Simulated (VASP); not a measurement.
# GaN (P2_1) in VASP: further runs

GaN is run at these levels: PBE; tasks: single point.

Program: VASP 6.6.1. These are calculated values, not measurements. Logs are shortened: lines on timing, memory, paths and dates and some standing lists are left out, and cuts for length are marked.

### Step 1. The cell of the first run

The structure is monoclinic, space group P2_1 (No. 4). The conventional cell has a = 3.132 Å, b = 5.243 Å, c = 3.220 Å, α = 90.00°, β = 117.29°, γ = 90.00°. Ga (site symmetry 1) has 4 N at 1.92 to 2.02 Å within 2.5 Å. Within 2.5 Å of N (site symmetry 1) lie 4 Ga at 1.92 to 2.02 Å.

### Step 2. Single point, PBE (strain +0.0625 x Voigt [0, 0, 0, 0, 0, 1])

File INCAR:

```
SYSTEM = GaN
PREC = Accurate
ENCUT = 520
EDIFF = 1E-7
ISMEAR = 0
SIGMA = 0.05
LREAL = .FALSE.
LASPH = .TRUE.
NELM = 100
ALGO = Normal
ISIF = 2
LWAVE = .FALSE.
LCHARG = .TRUE.
GGA = PE
LELF = .TRUE.
LVHAR = .TRUE.
NBANDS = 26
```

File KPOINTS:

```
Automatic mesh
0
G
  12 12 6
  0 0 0
```

File POSCAR:

```
GaN
1.0
    3.2184289164      0.1005759036      0.0000000000
   -1.5221131706      2.7369532501      0.0000000000
    0.0000000000      0.0000000000      5.2430304702
Ga N
2 2
Direct
    0.3333333333      0.6666666667      0.9991316875
    0.6666666667      0.3333333333      0.4991316875
    0.3333333333      0.6666666667      0.3758683125
    0.6666666667      0.3333333333      0.8758683125
```

Potentials or basis: VASP PAW PBE potentials, release 64 (Ga_d, N).

Command:

```bash
cat potpaw_PBE.64/Ga_d/POTCAR potpaw_PBE.64/N/POTCAR > POTCAR
mpirun -np 1 vasp_std > vasp.out
```

OUTCAR:

```text
SYSTEM = GaN
   PREC = Accurate
   ENCUT = 520
   EDIFF = 1E-7
   ISMEAR = 0
   LREAL = .FALSE.
   LASPH = .TRUE.
   NELM = 100
   ISIF = 2
   GGA = PE

 ion  position               nearest neighbor table
   1  0.333  0.667  0.999-   4 1.92   4 1.97   3 1.98   4 2.02
   2  0.667  0.333  0.499-   3 1.92   3 1.97   4 1.98   3 2.02
   3  0.333  0.667  0.376-   2 1.92   2 1.97   1 1.98   2 2.02
   4  0.667  0.333  0.876-   1 1.92   1 1.97   2 1.98   1 2.02

  Warning from LATTYP: Monoclinic adjustment (A1->A3, A2->A1, A3->A2)!
  LATTYP: Found a simple monoclinic cell.
 ALAT       =     3.1317314057
 B/A-ratio  =     1.6741635188
 C/A-ratio  =     1.0281852478
 COS(beta)  =    -0.4584947597

  Lattice vectors:

 A1 = (  -1.5221131706,   2.7369532501,   0.0000000000)
 A2 = (   0.0000000000,   0.0000000000,   5.2430304702)
 A3 = (   3.2184289164,   0.1005759036,   0.0000000000)

Analysis of symmetry for initial positions (statically):
=====================================================================
 Subroutine PRICEL returns:
 Original cell was already a primitive cell.

 Routine SETGRP: Setting up the symmetry group for a
 simple monoclinic supercell.

 Subroutine GETGRP returns: Found  2 space group operations
 (whereof  1 operations were pure point group operations)
 out of a pool of  4 trial point group operations.

The static configuration has the point symmetry C_1 .
 The point group associated with its full space group is C_2 .

Analysis of symmetry for dynamics (positions and initial velocities):
=====================================================================
 Subroutine PRICEL returns:
 Original cell was already a primitive cell.

 Routine SETGRP: Setting up the symmetry group for a
 simple monoclinic supercell.

 Subroutine GETGRP returns: Found  2 space group operations
 (whereof  1 operations were pure point group operations)
 out of a pool of  4 trial point group operations.

The dynamic configuration has the point symmetry C_1 .
 The point group associated with its full space group is C_2 .

 Subroutine INISYM returns: Found  2 space group operations
 (whereof  1 operations are pure point group operations),
 and found     1 'primitive' translations

----------------------------------------------------------------------------------------

                                     Primitive cell

  volume of cell :      46.9869

  direct lattice vectors                    reciprocal lattice vectors
     3.218428916  0.100575904  0.000000000     0.305402950  0.169845010  0.000000000
    -1.522113171  2.736953250  0.000000000    -0.011222763  0.359128416  0.000000000
[... 91 lines left out ...]
   EDIFFG = 0.1E-05   stopping-criterion for IOM
   NSW    =      0    number of steps for IOM
   IBRION =     -1    ionic relax: 0-MD 1-quasi-New 2-CG
   NFREE  =      0    steps in history (QN), initial steepest desc. (CG)
   ISIF   =      2    stress and relaxation
   ISYM   =      2    0-nonsym 1-usesym 2-fastsym
   POTIM  = 0.5000    time-step for ionic-motion
   TEBEG  =    0.0;   TEEND  =   0.0 temperature during run
   PSTRESS=    0.0 pullay stress
   NELECT =      36.0000    total number of electrons
   NUPDOWN=      -1.0000    fix difference up-down
   EMIN   =  10.00;   EMAX   =-10.00  energy-range for DOS
   EFERMI =   0.00;   METHOD = LEGACY
   ISMEAR =     0;   SIGMA  =   0.05  broadening in eV -4-tet -1-fermi 0-gaus
   EFERMI_NEDOS =   21; number of points for ismear=-14 and -15
   IALGO  =     38    algorithm
   IMIX   =      4    mixing-type and parameters
     AMIX     =   0.40;   BMIX     =  1.00
     AMIX_MAG =   1.60;   BMIX_MAG =  1.00
  volume/ion in A,a.u.               =      11.75        79.27
  Fermi-wavevector in a.u.,A,eV,Ry     =   1.498017  2.830842 30.532232  2.244056
  Thomas-Fermi vector in A             =   2.609831
   LORBIT       =      0    0 simple, 1 ext, 2 COOP (PROOUT), +10 PAW based schemes
   GGA     = PE    functional components
   LHFCALC =     F    Hartree Fock is set to
   AEXX    =    0.0000 exact exchange contribution
   IVDW    =     0    specifies the selected vdW correction
   LEPSILON=     F    determine dielectric tensor
   LRPA    =     F    only Hartree local field effects (RPA)
 non-spin polarized calculation
 Gauss-broadening in eV      SIGMA  =   0.05
  energy-cutoff  :      520.00
  volume of cell :       46.99
 maximum number of plane-waves:      1282
   NGX = 11   NGY = 11   NGZ = 19

 number of electron      35.9999994 magnetization

 Free energy of the ion-electron system (eV)
  ---------------------------------------------------
  ext. energy  EPLUGINS =         0.00000000
  ---------------------------------------------------
  free energy    TOTEN  =       -24.24626417 eV

  energy without entropy =      -24.24626417  energy(sigma->0) =      -24.24626417

 E-fermi :   5.3610     XC(G=0): -11.5210

 val. band max:        5.1460687788   @ k =   0.0000   0.0000   0.0000
 cond. band min:       6.7040114332   @ k =   0.0000   0.0000   0.0000
 fundamental gap:      1.5579426544
 Fermi energy:         5.3609909133

 k-point     1 :       0.0000    0.0000    0.0000
  band No.  band energies     occupation
      1     -10.7347      2.00000
      2      -9.9122      2.00000
      3      -8.4172      2.00000
      4      -8.4062      2.00000
      5      -8.3825      2.00000
      6      -8.3489      2.00000
[... 685 lines left out ...]
     25      16.6591      0.00000
     26      18.2106      0.00000

 [... further k-points ...]

------------------------ aborting loop because EDIFF is reached ----------------------------------------

  FORCE on cell =-STRESS in cart. coord.  units (eV):
  Direction    XX          YY          ZZ          XY          YZ          ZX
  --------------------------------------------------------------------------------------
  -------------------------------------------------------------------------------------
  Total        0.2765142      0.2793901      0.0725082     -2.6072852      0.0000000      0.0000000
  in kB        9.4286925      9.5267574      2.4724152    -88.9042639      0.0000000      0.0000000
  external PRESSURE =       7.1426217 kB  Pullay stress =       0.0000000 kB

 VOLUME and BASIS-vectors are now :
 -----------------------------------------------------------------------------
  energy-cutoff  :      520.00
  volume of cell :       46.99
      direct lattice vectors                 reciprocal lattice vectors
     3.218428916  0.100575904  0.000000000     0.305402950  0.169845010  0.000000000
    -1.522113171  2.736953250  0.000000000    -0.011222763  0.359128416  0.000000000
     0.000000000  0.000000000  5.243030470     0.000000000  0.000000000  0.190729389

 POSITION                                       TOTAL-FORCE (eV/Angst)
 -----------------------------------------------------------------------------------
      0.05807      1.85816      5.23848        -0.432456      0.055956      0.049159
      1.63825      0.97937      2.61696         0.432456     -0.055956      0.049159
      0.05807      1.85816      1.97069        -0.521116      0.055938     -0.049159
      1.63825      0.97937      4.59220         0.521116     -0.055938     -0.049159
 -----------------------------------------------------------------------------------
    total drift:                                0.000000     -0.000000     -0.000834

  FREE ENERGIE OF THE ION-ELECTRON SYSTEM (eV)
  ---------------------------------------------------
  free  energy   TOTEN  =       -24.2462641712 eV

  energy  without entropy=      -24.2462641712  energy(sigma->0) =      -24.24626417
```

stdout:

```text
POSCAR found type information on POSCAR GaN
 POSCAR found :  2 types and       4 ions
 scaLAPACK will be used
 LDA part: xc-table for (Slater+PW92), standard interpolation
 POSCAR, INCAR and KPOINTS ok, starting setup
 FFT: planning ... GRIDC
 FFT: planning ... GRID_SOFT
 FFT: planning ... GRID
 WAVECAR not read
 entering main loop
```

Wall time 8.5 min (1 thread of AMD EPYC 7R43 (Zen 3), shared host); peak memory 0.34 GiB.

Results:

| Quantity | Value |
| --- | --- |
| Free energy | -24.2463 eV |
| Pressure | 0.7 GPa |
| Largest force | 0.526 eV/Å |
| Band gap on the k mesh | 1.56 eV, direct |

Forces in eV/Å, atoms in the order of the input:
```
Ga  -0.432  0.056  0.049
Ga   0.432 -0.056  0.049
N   -0.521  0.056 -0.049
N    0.521 -0.056 -0.049
```

Caveat: the cell differs from its parent crystal (strain +0.0625 x Voigt [0, 0, 0, 0, 0, 1]).

### Step 3. Single point, PBE (strain -0.1000 x Voigt [0, 0, 0, 0, 0, 1])

File INCAR:

```
SYSTEM = GaN
ALGO     = Normal         ! electronic algorithm
EDIFF    = 1E-6           ! SCF threshold, eV
ENCUT    = 520            ! plane-wave cutoff, eV
GGA      = PE             ! functional
ISIF     = 2              ! what is computed and relaxed
ISMEAR   = 0              ! smearing method
LASPH    = .True.         ! aspherical terms in the spheres
LCHARG   = .False.        ! write CHGCAR
LREAL    = .False.        ! projectors in reciprocal space
LWAVE    = .False.        ! write WAVECAR
NBANDS   = 26             ! bands
NELM     = 80             ! most SCF steps
PREC     = Accurate       ! precision mode
SIGMA    = 0.05           ! smearing width, eV
```

File KPOINTS:

```
k-points
0
Gamma
  12 12 6
  0 0 0
```

Changes to POSCAR since step 2:

```diff
@@ -2,4 +2,4 @@
 1.0
-    3.2184289164      0.1005759036      0.0000000000
-   -1.5221131706      2.7369532501      0.0000000000
+    3.2184289164     -0.1609214458      0.0000000000
+   -1.7485765183      2.8677019248      0.0000000000
     0.0000000000      0.0000000000      5.2430304702
```

Potentials or basis: VASP PAW PBE potentials, release 64 (Ga_d, N).

Command:

```bash
cat potpaw_PBE.64/Ga_d/POTCAR potpaw_PBE.64/N/POTCAR > POTCAR
mpirun -np 1 vasp_std > vasp.out
```

Wall time 4.5 min (1 thread of Intel Xeon 6975P-C, shared host); peak memory 0.4 GiB.

The run converged. Its results:

- Free energy: -24.1181 eV
- Pressure: 1.6 GPa
- Largest force: 0.872 eV/Å
- Band gap on the k mesh: 1.43 eV, direct

Forces in eV/Å, atoms in the order of the input:
```
Ga   0.710  0.143  0.126
Ga  -0.710 -0.143  0.126
N    0.851  0.143 -0.126
N   -0.851 -0.143 -0.126
```

Stress tensor (GPa, compression positive):
```
 2.25 14.25  0.00
14.25  2.27  0.00
 0.00  0.00  0.39
```

Levels at points of the mesh, in eV from the valence-band top:
```csv
k point,band 16,band 17,band 18,band 19,band 20,band 21
"(0.00, 0.00, 0.00)",-0.42,-0.24,0.00,1.43,3.67,8.65
"(0.50, 0.00, 0.00)",-3.38,-2.35,-1.56,3.86,4.56,6.03
"(0.00, 0.50, 0.00)",-2.88,-2.22,-1.14,4.83,5.16,5.76
"(0.50, 0.50, 0.00)",-2.39,-2.17,-0.73,5.43,5.81,5.84
"(0.00, 0.00, 0.50)",-0.92,-0.50,-0.50,3.69,3.69,7.99
"(0.50, 0.00, 0.50)",-2.55,-1.94,-1.94,3.69,3.69,7.27
"(0.00, 0.50, 0.50)",-2.18,-1.90,-1.90,4.12,4.12,7.36
"(0.50, 0.50, 0.50)",-2.16,-1.54,-1.54,4.34,4.34,7.70
```

Caveat: the cell differs from its parent crystal (strain -0.1000 x Voigt [0, 0, 0, 0, 0, 1]).

### Step 4. Single point, PBE (strain +0.0750 x Voigt [0, 0, 0, 0, 0, 1])

File INCAR:

```
ALGO     = Normal         # electronic algorithm
EDIFF    = 1E-6           # SCF threshold, eV
ENCUT    = 520            # plane-wave cutoff, eV
GGA      = PE             # functional
ISIF     = 2              # what is computed and relaxed
ISMEAR   = 0              # smearing method
LASPH    = True           # aspherical terms in the spheres
LCHARG   = False          # write CHGCAR
LREAL    = False          # projectors in reciprocal space
LWAVE    = False          # write WAVECAR
NBANDS   = 26             # bands
NELM     = 100            # most SCF steps
PREC     = Accurate       # precision mode
SIGMA    = 0.05           # smearing width, eV
```

File KPOINTS:

```
k-points
0
Gamma
  12 12 6
```

Changes to POSCAR since step 3:

```diff
@@ -2,4 +2,4 @@
 1.0
-    3.2184289164     -0.1609214458      0.0000000000
-   -1.7485765183      2.8677019248      0.0000000000
+    3.2184289164      0.1206910844      0.0000000000
+   -1.5046929131      2.7268956597      0.0000000000
     0.0000000000      0.0000000000      5.2430304702
```

Potentials or basis: VASP PAW PBE potentials, release 64 (Ga_d, N).

Command:

```bash
cat potpaw_PBE.64/Ga_d/POTCAR potpaw_PBE.64/N/POTCAR > POTCAR
mpirun -np 1 vasp_std > vasp.out
```

OUTCAR:

```text
EDIFF = 1E-6
   ENCUT = 520
   GGA = PE
   ISIF = 2
   ISMEAR = 0
   LASPH = True
   LREAL = False
   NELM = 100
   PREC = Accurate

 ion  position               nearest neighbor table
   1  0.333  0.667  0.999-   4 1.91   4 1.97   3 1.98   4 2.02
   2  0.667  0.333  0.499-   3 1.91   3 1.97   4 1.98   3 2.02
   3  0.333  0.667  0.376-   2 1.91   2 1.97   1 1.98   2 2.02
   4  0.667  0.333  0.876-   1 1.91   1 1.97   2 1.98   1 2.02

  Warning from LATTYP: Monoclinic adjustment (A1->A3, A2->A1, A3->A2)!
  LATTYP: Found a simple monoclinic cell.
 ALAT       =     3.1144920455
 B/A-ratio  =     1.6834303615
 C/A-ratio  =     1.0340983480
 COS(beta)  =    -0.4499768365

  Lattice vectors:

 A1 = (  -1.5046929131,   2.7268956597,   0.0000000000)
 A2 = (   0.0000000000,   0.0000000000,   5.2430304702)
 A3 = (   3.2184289164,   0.1206910844,   0.0000000000)

Analysis of symmetry for initial positions (statically):
=====================================================================
[... 171 lines left out ...]
  ---------------------------------------------------
  ext. energy  EPLUGINS =         0.00000000
  ---------------------------------------------------
  free energy    TOTEN  =       -24.21019594 eV

  energy without entropy =      -24.21019594  energy(sigma->0) =      -24.21019594

 E-fermi :   5.3763     XC(G=0): -11.5235

 val. band max:        5.1768118323   @ k =   0.0000   0.0000   0.0000
 cond. band min:       6.6950227133   @ k =   0.0000   0.0000   0.0000
 fundamental gap:      1.5182108810
 Fermi energy:         5.3763100455

 k-point     1 :       0.0000    0.0000    0.0000
  band No.  band energies     occupation
      1     -10.7384      2.00000
      2      -9.9162      2.00000
      3      -8.4192      2.00000
      4      -8.4073      2.00000
      5      -8.3787      2.00000
      6      -8.3491      2.00000
[... 685 lines left out ...]
     25      16.6835      0.00000
     26      18.1683      0.00000

 [... further k-points ...]
[... 5 lines left out ...]
  --------------------------------------------------------------------------------------
  -------------------------------------------------------------------------------------
  Total        0.3809117      0.3854901      0.0811697     -3.1296825      0.0000000      0.0000000
  in kB       12.9940690     13.1502524      2.7689489   -106.7630983      0.0000000      0.0000000
  external PRESSURE =       9.6377568 kB  Pullay stress =       0.0000000 kB

 VOLUME and BASIS-vectors are now :
 -----------------------------------------------------------------------------
  energy-cutoff  :      520.00
  volume of cell :       46.97
      direct lattice vectors                 reciprocal lattice vectors
     3.218428916  0.120691084  0.000000000     0.304411603  0.167973417  0.000000000
    -1.504692913  2.726895660  0.000000000    -0.013473110  0.359282946  0.000000000
     0.000000000  0.000000000  5.243030470     0.000000000  0.000000000  0.190729389

 POSITION                                       TOTAL-FORCE (eV/Angst)
 -----------------------------------------------------------------------------------
      0.06968      1.85816      5.23848        -0.522533      0.080696      0.070841
      1.64405      0.98943      2.61696         0.522533     -0.080696      0.070841
      0.06968      1.85816      1.97069        -0.629085      0.080449     -0.070841
      1.64405      0.98943      4.59220         0.629085     -0.080449     -0.070841
 -----------------------------------------------------------------------------------
    total drift:                               -0.000000     -0.000000     -0.000770

  FREE ENERGIE OF THE ION-ELECTRON SYSTEM (eV)
  ---------------------------------------------------
  free  energy   TOTEN  =       -24.2101959421 eV

  energy  without entropy=      -24.2101959420  energy(sigma->0) =      -24.21019594
```

OSZICAR:

```text
N       E                     dE             d eps       ncg     rms          rms(c)
DAV:   1     0.279616106351E+03    0.27962E+03   -0.17713E+04 16702   0.257E+03
DAV:   2     0.831786076772E+01   -0.27130E+03   -0.25561E+03 16736   0.487E+02
DAV:   3    -0.269245661274E+02   -0.35242E+02   -0.34736E+02 18222   0.142E+02
DAV:   4    -0.281471707911E+02   -0.12226E+01   -0.12170E+01 18356   0.285E+01
DAV:   5    -0.281728596859E+02   -0.25689E-01   -0.25661E-01 18936   0.395E+00    0.108E+01
DAV:   6    -0.241383299151E+02    0.40345E+01   -0.10233E+01 25488   0.483E+01    0.309E+00
DAV:   7    -0.242292981318E+02   -0.90968E-01   -0.13638E+00 16392   0.907E+00    0.269E+00
DAV:   8    -0.242239097946E+02    0.53883E-02   -0.15956E-01 25382   0.485E+00    0.834E-01
DAV:   9    -0.242096722984E+02    0.14237E-01   -0.45544E-02 24688   0.352E+00    0.370E-01
DAV:  10    -0.242102074592E+02   -0.53516E-03   -0.54043E-03 16132   0.446E-01    0.907E-02
DAV:  11    -0.242101975260E+02    0.99332E-05   -0.24366E-04 24628   0.294E-01    0.469E-02
DAV:  12    -0.242101941936E+02    0.33324E-05   -0.38926E-05 17742   0.517E-02    0.199E-02
DAV:  13    -0.242101954523E+02   -0.12588E-05   -0.80514E-06 18748   0.272E-02    0.560E-03
DAV:  14    -0.242101959421E+02   -0.48974E-06   -0.18939E-06 14014   0.148E-02
   1 F= -.24210196E+02 E0= -.24210196E+02  d E =-.398139E-11
```

Wall time 3.5 min (1 thread of Intel Xeon 6975P-C, shared host); peak memory 0.39 GiB.

Results:

| Item | Value |
| --- | --- |
| Free energy | -24.2102 eV |
| Pressure | 1.0 GPa |
| Largest force | 0.638 eV/Å |
| Band gap on the k mesh | 1.52 eV, direct |

Forces on the atoms (eV/Å):
```
Ga  -0.523  0.081  0.071
Ga   0.523 -0.081  0.071
N   -0.629  0.080 -0.071
N    0.629 -0.080 -0.071
```

Caveat: the cell differs from its parent crystal (strain +0.0750 x Voigt [0, 0, 0, 0, 0, 1]).

(Part 1 of 2 ends here.)
